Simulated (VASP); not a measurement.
# ZrSeS (P3m1) in VASP: a series of runs

ZrSeS is run at these levels: LDA; tasks: single point.

Everything below comes from runs of VASP 6.6.1. Logs are shortened: lines on timing, memory, paths and dates and some standing lists are left out, and cuts for length are marked.

## 1. The cell of the first run

Symmetry: P3m1, No. 156, trigonal system. Conventional cell: a = 3.799 Å, b = 3.799 Å, c = 6.317 Å, α = 90.00°, β = 90.00°, γ = 120.00°. Within 3.4 Å of Zr (site symmetry 3m) lie 3 S at 2.60 Å and 3 Se at 2.74 Å. Se (site symmetry 3m) has 3 Zr at 2.74 Å within 3.6 Å. S (site symmetry 3m) has 3 Zr at 2.60 Å within 3.4 Å.

## 2. Single point, LDA

The input, INCAR:

```
PREC = Accurate
ENCUT = 500
EDIFF = 1E-6
ISMEAR = 0
SIGMA = 0.01
LREAL = F
LASPH = T
NELM = 120
ALGO = Normal
ISIF = 2
LWAVE = F
LCHARG = T
LELF = T
LVHAR = T
NBANDS = 19
GGA_COMPAT = F
```

The input, KPOINTS:

```
Automatic mesh
0
Gamma
  5 5 3
```

The input, POSCAR:

```
ZrSeS
1.0
    3.7993720802      0.0000000000      0.0000000000
   -1.8996860401      3.2903526904      0.0000000000
    0.0000000000      0.0000000000      6.3168675273
Zr Se S
1 1 1
Direct
    0.6666666667      0.3333333333      0.0125100000
    0.3333333333      0.6666666667      0.7533780000
    0.0000000000      0.0000000000      0.2341120000
```

Potentials or basis: VASP PAW LDA potentials, release 64 (Zr_sv, Se, S).

On the command line:

```sh
$ cat potpaw_LDA.64/Zr_sv/POTCAR potpaw_LDA.64/Se/POTCAR potpaw_LDA.64/S/POTCAR > POTCAR
$ mpirun -np 1 vasp_std > vasp.out
```

OUTCAR:

```text
PREC = Accurate
   ENCUT = 500
   EDIFF = 1E-6
   ISMEAR = 0
   LREAL = F
   LASPH = T
   NELM = 120
   ISIF = 2

 ion  position               nearest neighbor table
   1  0.667  0.333  0.013-   3 2.60   3 2.60   3 2.60   2 2.74   2 2.74   2 2.74
   2  0.333  0.667  0.753-   1 2.74   1 2.74   1 2.74
   3  0.000  0.000  0.234-   1 2.60   1 2.60   1 2.60

  LATTYP: Found a hexagonal cell.
 ALAT       =     3.7993720802
 C/A-ratio  =     1.6626082926

  Lattice vectors:

 A1 = (   3.7993720802,   0.0000000000,   0.0000000000)
 A2 = (  -1.8996860401,   3.2903526904,   0.0000000000)
 A3 = (   0.0000000000,   0.0000000000,   6.3168675273)

Analysis of symmetry for initial positions (statically):
=====================================================================
 Subroutine PRICEL returns:
 Original cell was already a primitive cell.

 Routine SETGRP: Setting up the symmetry group for a
 hexagonal supercell.

 Subroutine GETGRP returns: Found  6 space group operations
 (whereof  6 operations were pure point group operations)
 out of a pool of 24 trial point group operations.

The static configuration has the point symmetry C_3v.

Analysis of symmetry for dynamics (positions and initial velocities):
=====================================================================
 Subroutine PRICEL returns:
 Original cell was already a primitive cell.

 Routine SETGRP: Setting up the symmetry group for a
 hexagonal supercell.

 Subroutine GETGRP returns: Found  6 space group operations
 (whereof  6 operations were pure point group operations)
 out of a pool of 24 trial point group operations.

The dynamic configuration has the point symmetry C_3v.

 Subroutine INISYM returns: Found  6 space group operations
 (whereof  6 operations are pure point group operations),
 and found     1 'primitive' translations

----------------------------------------------------------------------------------------

                                     Primitive cell

  volume of cell :      78.9689

  direct lattice vectors                    reciprocal lattice vectors
     3.799372080  0.000000000  0.000000000     0.263201387  0.151959394  0.000000000
    -1.899686040  3.290352690  0.000000000     0.000000000  0.303918787  0.000000000
     0.000000000  0.000000000  6.316867527     0.000000000  0.000000000  0.158306312

  length of vectors
     3.799372080  3.799372037  6.316867527     0.303918784  0.303918787  0.158306312

  position of ions in fractional coordinates (direct lattice)
     0.666666667  0.333333333  0.012510000
     0.333333333  0.666666667  0.753378000
     0.000000000  0.000000000  0.234112000

  ion indices of the primitive-cell ions
   primitive index   ion index
                 1           1
                 2           2
                 3           3

----------------------------------------------------------------------------------------

 KPOINTS: Automatic mesh

Automatic generation of k-mesh.
 Grid dimensions read from file:
 generate k-points for:    5    5    3

 Generating k-lattice:

  Cartesian coordinates                     Fractional coordinates (reciprocal lattice)
     0.052640277  0.030391879  0.000000000     0.200000000 -0.000000000  0.000000000
     0.000000000  0.060783757  0.000000000     0.000000000  0.200000000  0.000000000
     0.000000000  0.000000000  0.052768771     0.000000000  0.000000000  0.333333333

  Length of vectors
     0.060783757  0.060783757  0.052768771

  Shift w.r.t. Gamma in fractional coordinates (k-lattice)
     0.000000000  0.000000000  0.000000000

 Subroutine IBZKPT returns following result:
 ===========================================

 Found     12 irreducible k-points:

 Following reciprocal coordinates:
            Coordinates               Weight
  0.000000  0.000000  0.000000      1.000000
  0.200000  0.000000  0.000000      6.000000
  0.400000  0.000000  0.000000      6.000000
  0.200000  0.200000  0.000000      6.000000
  0.400000  0.200000  0.000000      6.000000
  0.000000  0.000000  0.333333      2.000000
  0.200000  0.000000  0.333333      6.000000
  0.000000  0.200000  0.333333      6.000000
  0.400000  0.000000  0.333333      6.000000
  0.000000  0.400000  0.333333      6.000000
  0.200000  0.200000  0.333333     12.000000
  0.400000  0.200000  0.333333     12.000000
   k-points           NKPTS =     12   k-points in BZ     NKDIM =     12   number of bands    NBANDS=     19
   number of dos      NEDOS =    301   number of ions     NIONS =      3
   total plane-waves  NPLWV =  37632
   dimension x,y,z NGX =    28 NGY =   28 NGZ =   48
   dimension x,y,z NGXF=    56 NGYF=   56 NGZF=   96
   ions per type =               1   1   1
   NGX,Y,Z   is equivalent  to a cutoff of  12.25, 12.25, 12.63 a.u.
   NGXF,Y,Z  is equivalent  to a cutoff of  24.50, 24.50, 25.27 a.u.
 SYSTEM =  unknown system
   PREC   = accura    normal or accurate (medium, high low for compatibility)
   ISTART =      0    job   : 0-new  1-cont  2-samecut
   ICHARG =      2    charge: 1-file 2-atom 10-const
   ISPIN  =      1    spin polarized calculation?
   LNONCOLLINEAR =      F non collinear calculations
   LSORBIT =      F    spin-orbit coupling
   LASPH  =      T    aspherical Exc in radial PAW
   ENCUT  =  500.0 eV  36.75 Ry    6.06 a.u.   6.93  6.93 11.52*2*pi/ulx,y,z
   NELM   =    120;   NELMIN=  2; NELMDL= -5     # of ELM steps
   EDIFF  = 0.1E-05   stopping-criterion for ELM
   LREAL  =      F    real-space projection
   EDIFFG = 0.1E-04   stopping-criterion for IOM
   NSW    =      0    number of steps for IOM
   IBRION =     -1    ionic relax: 0-MD 1-quasi-New 2-CG
   NFREE  =      0    steps in history (QN), initial steepest desc. (CG)
   ISIF   =      2    stress and relaxation
   ISYM   =      2    0-nonsym 1-usesym 2-fastsym
   POTIM  = 0.5000    time-step for ionic-motion
   TEBEG  =    0.0;   TEEND  =   0.0 temperature during run
   PSTRESS=    0.0 pullay stress
   NELECT =      24.0000    total number of electrons
   NUPDOWN=      -1.0000    fix difference up-down
   EMIN   =  10.00;   EMAX   =-10.00  energy-range for DOS
   EFERMI =   0.00;   METHOD = LEGACY
   ISMEAR =     0;   SIGMA  =   0.01  broadening in eV -4-tet -1-fermi 0-gaus
   EFERMI_NEDOS =   21; number of points for ismear=-14 and -15
   IALGO  =     38    algorithm
   IMIX   =      4    mixing-type and parameters
     AMIX     =   0.40;   BMIX     =  1.00
     AMIX_MAG =   1.60;   BMIX_MAG =  1.00
  volume/ion in A,a.u.               =      26.32       177.64
  Fermi-wavevector in a.u.,A,eV,Ry     =   1.100677  2.079978 16.483321  1.211490
  Thomas-Fermi vector in A             =   2.237092
   LORBIT       =      0    0 simple, 1 ext, 2 COOP (PROOUT), +10 PAW based schemes
   GGA     = CA    functional components
   LHFCALC =     F    Hartree Fock is set to
   AEXX    =    0.0000 exact exchange contribution
   IVDW    =     0    specifies the selected vdW correction
   LEPSILON=     F    determine dielectric tensor
   LRPA    =     F    only Hartree local field effects (RPA)
 non-spin polarized calculation
 Gauss-broadening in eV      SIGMA  =   0.01
  energy-cutoff  :      500.00
  volume of cell :       78.97
 maximum number of plane-waves:      2021
 NGX is ok and might be reduce to    28
   NGX = 13   NGY = 13   NGZ = 23

 number of electron      24.0000001 magnetization

 Free energy of the ion-electron system (eV)
  ---------------------------------------------------
  ext. energy  EPLUGINS =         0.00000000
  ---------------------------------------------------
  free energy    TOTEN  =       -22.29681055 eV

  energy without entropy =      -22.29681055  energy(sigma->0) =      -22.29681055

 E-fermi :   3.6675     XC(G=0):  -9.4447

 val. band max:        3.5382079169   @ k =   0.0000   0.0000   0.0000
 cond. band min:       4.2117657425   @ k =   0.0000   0.4000   0.3333
 fundamental gap:      0.6735578256
 Fermi energy:         3.6674667191

 k-point     1 :       0.0000    0.0000    0.0000
  band No.  band energies     occupation
      1     -45.6101      2.00000
      2     -23.7851      2.00000
      3     -23.6748      2.00000
      4     -23.6748      2.00000
      5      -9.1655      2.00000
      6      -8.0106      2.00000
[... 11 lines left out ...]
     18       8.0678      0.00000
     19       8.8737      0.00000

 k-point     2 :       0.2000    0.0000    0.0000
  band No.  band energies     occupation
      1     -45.6061      2.00000
      2     -23.7718      2.00000
      3     -23.7374      2.00000
      4     -23.6885      2.00000
      5      -8.8424      2.00000
      6      -8.0475      2.00000
[... 11 lines left out ...]
     18       9.6287      0.00000
     19      10.6688      0.00000

 k-point     3 :       0.4000    0.0000    0.0000
  band No.  band energies     occupation
      1     -45.5995      2.00000
      2     -23.8377      2.00000
      3     -23.7490      2.00000
      4     -23.7106      2.00000
      5      -8.3186      2.00000
      6      -8.0337      2.00000
[... 11 lines left out ...]
     18       9.9474      0.00000
     19      10.4727      0.00000

 k-point     4 :       0.2000    0.2000    0.0000
  band No.  band energies     occupation
      1     -45.6007      2.00000
      2     -23.8019      2.00000
      3     -23.7543      2.00000
      4     -23.7227      2.00000
      5      -8.3791      2.00000
      6      -8.0871      2.00000
[... 143 lines left out ...]
     18       9.2695      0.00000
     19       9.8446      0.00000

 k-point    11 :       0.2000    0.2000    0.3333
  band No.  band energies     occupation
      1     -45.6007      2.00000
      2     -23.8019      2.00000
      3     -23.7543      2.00000
      4     -23.7227      2.00000
      5      -8.3112      2.00000
      6      -8.1579      2.00000
[... 11 lines left out ...]
     18      10.7277      0.00000
     19      11.4035      0.00000

 k-point    12 :       0.4000    0.2000    0.3333
  band No.  band energies     occupation
      1     -45.5974      2.00000
      2     -23.8321      2.00000
      3     -23.7538      2.00000
      4     -23.7426      2.00000
      5      -8.1870      2.00000
      6      -7.9759      2.00000
[... 11 lines left out ...]
     18      10.1322      0.00000
     19      10.9460      0.00000

------------------------ aborting loop because EDIFF is reached ----------------------------------------

  FORCE on cell =-STRESS in cart. coord.  units (eV):
  Direction    XX          YY          ZZ          XY          YZ          ZX
  --------------------------------------------------------------------------------------
  -------------------------------------------------------------------------------------
  Total       -3.5774479     -3.5774478     -2.8270088      0.0000000      0.0000000      0.0000000
  in kB      -72.5818189    -72.5818167    -57.3563745      0.0000000      0.0000000      0.0000000
  external PRESSURE =     -67.5066700 kB  Pullay stress =       0.0000000 kB

 VOLUME and BASIS-vectors are now :
 -----------------------------------------------------------------------------
  energy-cutoff  :      500.00
  volume of cell :       78.97
      direct lattice vectors                 reciprocal lattice vectors
     3.799372080  0.000000000  0.000000000     0.263201387  0.151959394  0.000000000
    -1.899686040  3.290352690  0.000000000     0.000000000  0.303918787  0.000000000
     0.000000000  0.000000000  6.316867527     0.000000000  0.000000000  0.158306312

 POSITION                                       TOTAL-FORCE (eV/Angst)
 -----------------------------------------------------------------------------------
      1.89969      1.09678      0.07902         0.000000     -0.000000      0.060536
     -0.00000      2.19357      4.75899        -0.000000      0.000000      0.651218
      0.00000      0.00000      1.47885        -0.000000     -0.000000     -0.711754
 -----------------------------------------------------------------------------------
    total drift:                               -0.000000      0.000000      0.000487

  FREE ENERGIE OF THE ION-ELECTRON SYSTEM (eV)
  ---------------------------------------------------
  free  energy   TOTEN  =       -22.2968105519 eV

  energy  without entropy=      -22.2968105519  energy(sigma->0) =      -22.29681055
```

Wall time 6.9 s (1 thread of Intel Xeon 6975P-C (Granite Rapids), shared host); peak memory 0.17 GiB.

What came out:

```
Free energy            : -22.2968 eV
Pressure               : -6.8 GPa
Largest force          : 0.712 eV/Å
Band gap on the k mesh : 0.67 eV, indirect (least direct gap 1.15 eV)
```

Forces on the atoms (eV/Å):
```
Zr   0.000  0.000  0.061
Se   0.000  0.000  0.651
S    0.000  0.000 -0.712
```

Stress tensor (GPa, compression positive):
```
-7.26  0.00  0.00
 0.00 -7.26  0.00
 0.00  0.00 -5.74
```

A k mesh can miss the band edges.

## 3. Single point, LDA

This run uses another cell than the first one, of 26.83 Å³/atom, 1.019 times its volume.

The input, INCAR:

```
PREC = Accurate
ENCUT = 500
EDIFF = 1E-6
ISMEAR = 0
SIGMA = 0.01
LREAL = False
LASPH = True
NELM = 120
ALGO = Normal
ISIF = 2
LWAVE = False
LCHARG = True
GGA = CA
LELF = True
LVHAR = True
NBANDS = 19
GGA_COMPAT = False
```

The input, KPOINTS:

```
regular mesh
0
Gamma
  5 5 3
```

The input, POSCAR:

```
ZrSeS
1.0
    3.8235725548      0.0000000000      0.0000000000
   -1.9117862774      3.3113109159      0.0000000000
    0.0000000000      0.0000000000      6.3571034371
Zr Se S
1 1 1
Direct
    0.6666666667      0.3333333333      0.0125100000
    0.3333333333      0.6666666667      0.7533780000
    0.0000000000      0.0000000000      0.2341120000
```

Potentials or basis: VASP PAW LDA potentials, release 64 (Zr_sv, Se, S).

On the command line:

```sh
$ cat potpaw_LDA.64/Zr_sv/POTCAR potpaw_LDA.64/Se/POTCAR potpaw_LDA.64/S/POTCAR > POTCAR
$ mpirun -np 1 vasp_std > vasp.out
```

OUTCAR:

```text
PREC = Accurate
   ENCUT = 500
   EDIFF = 1E-6
   ISMEAR = 0
   LREAL = False
   LASPH = True
   NELM = 120
   ISIF = 2
   GGA = CA

 ion  position               nearest neighbor table
   1  0.667  0.333  0.013-   3 2.62   3 2.62   3 2.62   2 2.75   2 2.75   2 2.75
   2  0.333  0.667  0.753-   1 2.75   1 2.75   1 2.75
   3  0.000  0.000  0.234-   1 2.62   1 2.62   1 2.62

  LATTYP: Found a hexagonal cell.
 ALAT       =     3.8235725548
 C/A-ratio  =     1.6626082926

  Lattice vectors:

 A1 = (   3.8235725548,   0.0000000000,   0.0000000000)
 A2 = (  -1.9117862774,   3.3113109159,   0.0000000000)
 A3 = (   0.0000000000,   0.0000000000,   6.3571034371)

Analysis of symmetry for initial positions (statically):
=====================================================================
 Subroutine PRICEL returns:
 Original cell was already a primitive cell.

 Routine SETGRP: Setting up the symmetry group for a
 hexagonal supercell.

[... 151 lines left out ...]
  ---------------------------------------------------
  free energy    TOTEN  =       -22.22773271 eV

  energy without entropy =      -22.22773271  energy(sigma->0) =      -22.22773271

 E-fermi :   3.4447     XC(G=0):  -9.3646

 val. band max:        3.3550788700   @ k =   0.0000   0.0000   0.0000
 cond. band min:       4.0453926338   @ k =   0.0000   0.4000   0.3333
 fundamental gap:      0.6903137637
 Fermi energy:         3.4447169481

 k-point     1 :       0.0000    0.0000    0.0000
  band No.  band energies     occupation
      1     -45.8433      2.00000
      2     -24.0044      2.00000
      3     -23.9012      2.00000
      4     -23.9012      2.00000
      5      -9.2591      2.00000
      6      -8.1538      2.00000
[... 241 lines left out ...]
      6      -8.1198      2.00000
[... 11 lines left out ...]
     18       9.9029      0.00000
     19      10.6981      0.00000

------------------------ aborting loop because EDIFF is reached ----------------------------------------

  FORCE on cell =-STRESS in cart. coord.  units (eV):
  Direction    XX          YY          ZZ          XY          YZ          ZX
  --------------------------------------------------------------------------------------
  -------------------------------------------------------------------------------------
  Total       -4.2449192     -4.2449191     -3.3873719     -0.0000000      0.0000000      0.0000000
  in kB      -84.4989743    -84.4989718    -67.4287160     -0.0000000      0.0000000      0.0000000
  external PRESSURE =     -78.8088874 kB  Pullay stress =       0.0000000 kB

 VOLUME and BASIS-vectors are now :
 -----------------------------------------------------------------------------
  energy-cutoff  :      500.00
  volume of cell :       80.49
      direct lattice vectors                 reciprocal lattice vectors
     3.823572555  0.000000000  0.000000000     0.261535510  0.150997600  0.000000000
    -1.911786277  3.311310916  0.000000000     0.000000000  0.301995199  0.000000000
     0.000000000  0.000000000  6.357103437     0.000000000  0.000000000  0.157304346

 POSITION                                       TOTAL-FORCE (eV/Angst)
 -----------------------------------------------------------------------------------
      1.91179      1.10377      0.07953        -0.000000     -0.000000      0.056783
     -0.00000      2.20754      4.78930        -0.000000      0.000000      0.829386
      0.00000      0.00000      1.48827         0.000000      0.000000     -0.886168
 -----------------------------------------------------------------------------------
    total drift:                               -0.000000      0.000000      0.000349

  FREE ENERGIE OF THE ION-ELECTRON SYSTEM (eV)
  ---------------------------------------------------
  free  energy   TOTEN  =       -22.2277327083 eV

  energy  without entropy=      -22.2277327083  energy(sigma->0) =      -22.22773271
```

OSZICAR:

```text
N       E                     dE             d eps       ncg     rms          rms(c)
DAV:   1     0.162722011198E+03    0.16272E+03   -0.11417E+04   456   0.110E+03
DAV:   2    -0.122245385192E+02   -0.17495E+03   -0.17151E+03   591   0.279E+02
DAV:   3    -0.240955425272E+02   -0.11871E+02   -0.11813E+02   746   0.616E+01
DAV:   4    -0.243910296492E+02   -0.29549E+00   -0.29466E+00   639   0.934E+00
DAV:   5    -0.244036758545E+02   -0.12646E-01   -0.12644E-01   665   0.141E+00    0.129E+01
DAV:   6    -0.223292627363E+02    0.20744E+01   -0.64170E+00   485   0.135E+01    0.575E+00
DAV:   7    -0.222474832209E+02    0.81780E-01   -0.45896E-01   552   0.376E+00    0.305E+00
DAV:   8    -0.222286630806E+02    0.18820E-01   -0.10386E-01   559   0.173E+00    0.425E-01
DAV:   9    -0.222278014910E+02    0.86159E-03   -0.97130E-03   526   0.653E-01    0.364E-01
DAV:  10    -0.222277613143E+02    0.40177E-04   -0.12038E-03   543   0.245E-01    0.146E-01
DAV:  11    -0.222277305170E+02    0.30797E-04   -0.86441E-05   537   0.548E-02    0.477E-02
DAV:  12    -0.222277328372E+02   -0.23203E-05   -0.26903E-05   553   0.301E-02    0.206E-02
DAV:  13    -0.222277327083E+02    0.12892E-06   -0.71849E-07   334   0.561E-03
   1 F= -.22227733E+02 E0= -.22227733E+02  d E =-.191367E-38
```

Wall time 6.8 s (1 thread of Intel Xeon 6975P-C (Granite Rapids), shared host); peak memory 0.16 GiB.

Results:

```yaml
Free_energy: -22.2277 eV
Pressure: -7.9 GPa
Largest_force: 0.886 eV/Å
Band_gap_on_the_k_mesh: 0.69 eV, indirect (least direct gap 1.15 eV)
```

Forces in eV/Å, atoms in the order of the input:
```
Zr   0.000  0.000  0.057
Se   0.000  0.000  0.829
S    0.000  0.000 -0.886
```

A k mesh can miss the band edges. Expect the measured gap to be larger: semilocal functionals such as LDA lack the derivative discontinuity.
